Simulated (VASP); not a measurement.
# Au (Cmcm) in VASP: a series of runs, part 2 of 2

VASP 6.6.1.

## (4) Single point, PBEsol (strain +0.080 along x and y, +0.080 along z)

INCAR

```
SYSTEM = Au
  PREC = Accurate
  ENCUT = 520
  EDIFF = 1E-6
  ISMEAR = 0
  SIGMA = 0.15
  LREAL = .FALSE.
  LASPH = .TRUE.
  NELM = 100
  ALGO = Fast
  ISIF = 2
  LWAVE = .FALSE.
  LCHARG = .FALSE.
  GGA = PS
  NBANDS = 18
```

KPOINTS

```
regular mesh
0
G
  20 20 10
  0 0 0
```

POSCAR

```
Au
1.0
    1.5242147622     -2.7604076670      0.0000000000
    1.5242147622      2.7604076670      0.0000000000
    0.0000000000      0.0000000000      5.2846231788
Au
2
Direct
    0.6653279700      0.3346720300      0.2500000000
    0.3346720300      0.6653279700      0.7500000000
```

Potentials or basis: VASP PAW PBE potentials, release 64 (Au).

The run is started by

```
cat potpaw_PBE.64/Au/POTCAR > POTCAR
mpirun -np 1 vasp_std > vasp.out
```

OUTCAR:

```text
SYSTEM = Au
   PREC = Accurate
   ENCUT = 520
   EDIFF = 1E-6
   ISMEAR = 0
   LREAL = .FALSE.
   LASPH = .TRUE.
   NELM = 100
   ISIF = 2
   GGA = PS

 ion  position               nearest neighbor table
   1  0.665  0.335  0.250-   2 3.19   2 3.19   2 3.19   2 3.19   2 3.21   2 3.21
   2  0.335  0.665  0.750-   1 3.19   1 3.19   1 3.19   1 3.19   1 3.21   1 3.21

  LATTYP: Found a base centered orthorhombic cell.
 ALAT       =     3.0484295244
 B/A-ratio  =     1.8110359088
 C/A-ratio  =     1.7335559627

  Lattice vectors:

 A1 = (   1.5242147622,  -2.7604076670,   0.0000000000)
 A2 = (   1.5242147622,   2.7604076670,   0.0000000000)
 A3 = (   0.0000000000,   0.0000000000,   5.2846231788)

Analysis of symmetry for initial positions (statically):
=====================================================================
 Subroutine PRICEL returns:
 Original cell was already a primitive cell.

 Routine SETGRP: Setting up the symmetry group for a
 base centered orthorhombic supercell.

 Subroutine GETGRP returns: Found  8 space group operations
 (whereof  4 operations were pure point group operations)
 out of a pool of  8 trial point group operations.

The static configuration has the point symmetry C_2h.
 The point group associated with its full space group is D_2h.

Analysis of symmetry for dynamics (positions and initial velocities):
=====================================================================
 Subroutine PRICEL returns:
 Original cell was already a primitive cell.

 Routine SETGRP: Setting up the symmetry group for a
 base centered orthorhombic supercell.

 Subroutine GETGRP returns: Found  8 space group operations
 (whereof  4 operations were pure point group operations)
 out of a pool of  8 trial point group operations.

The dynamic configuration has the point symmetry C_2h.
 The point group associated with its full space group is D_2h.

 Subroutine INISYM returns: Found  8 space group operations
 (whereof  4 operations are pure point group operations),
 and found     1 'primitive' translations

----------------------------------------------------------------------------------------

                                     Primitive cell

  volume of cell :      44.4696

  direct lattice vectors                    reciprocal lattice vectors
     1.524214762 -2.760407667  0.000000000     0.328037762 -0.181132666  0.000000000
     1.524214762  2.760407667  0.000000000     0.328037762  0.181132666  0.000000000
     0.000000000  0.000000000  5.284623179     0.000000000  0.000000000  0.189228251

  length of vectors
     3.153265154  3.153265154  5.284623179     0.374723653  0.374723653  0.189228251

  position of ions in fractional coordinates (direct lattice)
     0.665327970  0.334672030  0.250000000
     0.334672030  0.665327970  0.750000000

  ion indices of the primitive-cell ions
   primitive index   ion index
                 1           1
                 2           2

----------------------------------------------------------------------------------------

 KPOINTS: regular mesh

Automatic generation of k-mesh.
 Grid dimensions read from file:
 generate k-points for:   20   20   10

 Generating k-lattice:

  Cartesian coordinates                     Fractional coordinates (reciprocal lattice)
     0.016401888 -0.009056633  0.000000000     0.050000000  0.000000000  0.000000000
     0.016401888  0.009056633  0.000000000     0.000000000  0.050000000  0.000000000
     0.000000000  0.000000000  0.018922825     0.000000000  0.000000000  0.100000000

  Length of vectors
     0.018736183  0.018736183  0.018922825

  Shift w.r.t. Gamma in fractional coordinates (k-lattice)
     0.000000000  0.000000000  0.000000000

 Subroutine IBZKPT returns following result:
 ===========================================

 Found    666 irreducible k-points:

 Following reciprocal coordinates:
            Coordinates               Weight
  0.000000  0.000000  0.000000      1.000000
  0.050000  0.000000  0.000000      4.000000
  0.100000  0.000000  0.000000      4.000000
  0.150000 -0.000000  0.000000      4.000000
  0.200000  0.000000  0.000000      4.000000
  0.250000 -0.000000  0.000000      4.000000
[... 16 lines left out ...]
 -0.400000  0.050000  0.000000      4.000000
 -0.350000  0.050000  0.000000      4.000000
 [... further k-points ...]
   k-points           NKPTS =    666   k-points in BZ     NKDIM =    666   number of bands    NBANDS=     18
   number of dos      NEDOS =    301   number of ions     NIONS =      2
   total plane-waves  NPLWV =  23040
   dimension x,y,z NGX =    24 NGY =   24 NGZ =   40
   dimension x,y,z NGXF=    48 NGYF=   48 NGZF=   80
   ions per type =               2
   NGX,Y,Z   is equivalent  to a cutoff of  12.65, 12.65, 12.58 a.u.
   NGXF,Y,Z  is equivalent  to a cutoff of  25.31, 25.31, 25.17 a.u.
 SYSTEM =  Au
   PREC   = accura    normal or accurate (medium, high low for compatibility)
   ISTART =      0    job   : 0-new  1-cont  2-samecut
   ICHARG =      2    charge: 1-file 2-atom 10-const
   ISPIN  =      1    spin polarized calculation?
   LNONCOLLINEAR =      F non collinear calculations
   LSORBIT =      F    spin-orbit coupling
   LASPH  =      T    aspherical Exc in radial PAW
   ENCUT  =  520.0 eV  38.22 Ry    6.18 a.u.   5.86  5.86  9.83*2*pi/ulx,y,z
   NELM   =    100;   NELMIN=  2; NELMDL= -5     # of ELM steps
   EDIFF  = 0.1E-05   stopping-criterion for ELM
   LREAL  =      F    real-space projection
   EDIFFG = 0.1E-04   stopping-criterion for IOM
   NSW    =      0    number of steps for IOM
   IBRION =     -1    ionic relax: 0-MD 1-quasi-New 2-CG
   NFREE  =      0    steps in history (QN), initial steepest desc. (CG)
   ISIF   =      2    stress and relaxation
   ISYM   =      2    0-nonsym 1-usesym 2-fastsym
   POTIM  = 0.5000    time-step for ionic-motion
   TEBEG  =    0.0;   TEEND  =   0.0 temperature during run
   PSTRESS=    0.0 pullay stress
   NELECT =      22.0000    total number of electrons
   NUPDOWN=      -1.0000    fix difference up-down
   EMIN   =  10.00;   EMAX   =-10.00  energy-range for DOS
   EFERMI =   0.00;   METHOD = LEGACY
   ISMEAR =     0;   SIGMA  =   0.15  broadening in eV -4-tet -1-fermi 0-gaus
   EFERMI_NEDOS =   21; number of points for ismear=-14 and -15
   IALGO  =     68    algorithm
   IMIX   =      4    mixing-type and parameters
     AMIX     =   0.40;   BMIX     =  1.00
     AMIX_MAG =   1.60;   BMIX_MAG =  1.00
  volume/ion in A,a.u.               =      22.23       150.05
  Fermi-wavevector in a.u.,A,eV,Ry     =   1.294776  2.446772 22.809412  1.676444
  Thomas-Fermi vector in A             =   2.426337
   LORBIT       =      0    0 simple, 1 ext, 2 COOP (PROOUT), +10 PAW based schemes
   GGA     = PS    functional components
   LHFCALC =     F    Hartree Fock is set to
   AEXX    =    0.0000 exact exchange contribution
   IVDW    =     0    specifies the selected vdW correction
   LEPSILON=     F    determine dielectric tensor
   LRPA    =     F    only Hartree local field effects (RPA)
 non-spin polarized calculation
 RMM-DIIS sequential band-by-band and
 Gauss-broadening in eV      SIGMA  =   0.15
  energy-cutoff  :      520.00
  volume of cell :       44.47
 maximum number of plane-waves:      1220
   NGX = 11   NGY = 11   NGZ = 19

 number of electron      22.0000001 magnetization

 Free energy of the ion-electron system (eV)
  ---------------------------------------------------
  ext. energy  EPLUGINS =         0.00000000
  ---------------------------------------------------
  free energy    TOTEN  =        -6.90653970 eV

  energy without entropy =       -6.89891224  energy(sigma->0) =       -6.90272597

 E-fermi :   5.4200     XC(G=0): -11.3572

 val. band max:        5.4176869218   @ k =   0.3000   0.2000   0.1000
 cond. band min:       5.4264234761   @ k =   0.1500   0.1000   0.2000
 fundamental gap:      0.0087365542
 Fermi energy:         5.4199805122

 k-point     1 :       0.0000    0.0000    0.0000
  band No.  band energies     occupation
      1      -1.9845      2.00000
      2       0.0708      2.00000
      3       1.7896      2.00000
      4       1.8289      2.00000
      5       2.0490      2.00000
      6       2.2260      2.00000
[... 10 lines left out ...]
     17      21.5210      0.00000
     18      21.8803      0.00000
[... 466 lines left out ...]
      2       0.8402      2.00000
      3       1.3318      2.00000
      4       1.9657      2.00000
      5       2.1330      2.00000
      6       2.1557      2.00000
[... 10 lines left out ...]
     17      18.1927      0.00000
     18      20.1868      0.00000

 [... further k-points ...]

------------------------ aborting loop because EDIFF is reached ----------------------------------------

  FORCE on cell =-STRESS in cart. coord.  units (eV):
  Direction    XX          YY          ZZ          XY          YZ          ZX
  --------------------------------------------------------------------------------------
  -------------------------------------------------------------------------------------
  Total       -5.9856232     -5.8457684     -5.5523420      0.0000000      0.0000000      0.0000000
  in kB     -215.6535188   -210.6147485   -200.0430104      0.0000000      0.0000000      0.0000000
  external PRESSURE =    -208.7704259 kB  Pullay stress =       0.0000000 kB

 VOLUME and BASIS-vectors are now :
 -----------------------------------------------------------------------------
  energy-cutoff  :      520.00
  volume of cell :       44.47
      direct lattice vectors                 reciprocal lattice vectors
     1.524214762 -2.760407667  0.000000000     0.328037762 -0.181132666  0.000000000
     1.524214762  2.760407667  0.000000000     0.328037762  0.181132666  0.000000000
     0.000000000  0.000000000  5.284623179     0.000000000  0.000000000  0.189228251

 POSITION                                       TOTAL-FORCE (eV/Angst)
 -----------------------------------------------------------------------------------
      1.52421     -0.91275      1.32116         0.000000     -0.022012     -0.000000
      1.52421      0.91275      3.96347         0.000000      0.022012      0.000000
 -----------------------------------------------------------------------------------
    total drift:                                0.000000      0.000000     -0.000000

  FREE ENERGIE OF THE ION-ELECTRON SYSTEM (eV)
  ---------------------------------------------------
  free  energy   TOTEN  =        -6.9065396960 eV

  energy  without entropy=       -6.8989122417  energy(sigma->0) =       -6.90272597
```

It took 6.6 min on 1 thread of Oxide Virtual Turin-like, shared host; peak memory 0.48 GiB.

Results:

| Quantity | Value |
| --- | --- |
| Free energy | -6.9065 eV |
| Pressure | -20.9 GPa |
| Largest force | 0.022 eV/Å |
| Band gap on the k mesh | zero (bands 11 and 12 overlap by 5.11 eV) |

Forces on the atoms (eV/Å):
```
Au   0.000 -0.022  0.000
Au   0.000  0.022  0.000
```

Caveat: the cell differs from its parent crystal (strain +0.080 along x and y, +0.080 along z); the cell stands under tension; the PAW data sets were made with another functional, which shifts forces and pressure a little; spin-orbit coupling is left out, which moves the levels of the heavy elements.

## (5) Overview

```csv
cell,further INCAR settings,gap on the mesh (eV),pressure (GPa),largest force (eV/Å)
"a = 3.036, b = 3.036, c = 5.285 Å, angles 90.0, 90.0, 122.2°, 2 atoms",ALGO = Fast; EDIFF = 1e-07; NBANDS = 18,none,-18.4,0.02
"a = 3.153, b = 3.153, c = 5.089 Å, angles 90.0, 90.0, 122.2°, 2 atoms",ALGO = Fast; EDIFF = 1e-07; NBANDS = 18,none,-20.1,0.02
"a = 3.153, b = 3.153, c = 5.285 Å, angles 90.0, 90.0, 122.2°, 2 atoms",ALGO = Fast; EDIFF = 1e-06; NBANDS = 18,none,-20.9,0.02
```

Alike in all rows: task single point; level PBEsol; potentials or basis VASP PAW PBE potentials, release 64 (Au); no spin polarisation; k mesh 20 × 20 × 10; cutoff (eV) 520; smearing gaussian 0.15 eV.

Caveats: the cell stands under tension; the PAW data sets were made with another functional, which shifts forces and pressure a little; spin-orbit coupling is left out, which moves the levels of the heavy elements.

Total energies depend on the potentials used, so only differences within one code and one set of settings carry meaning.
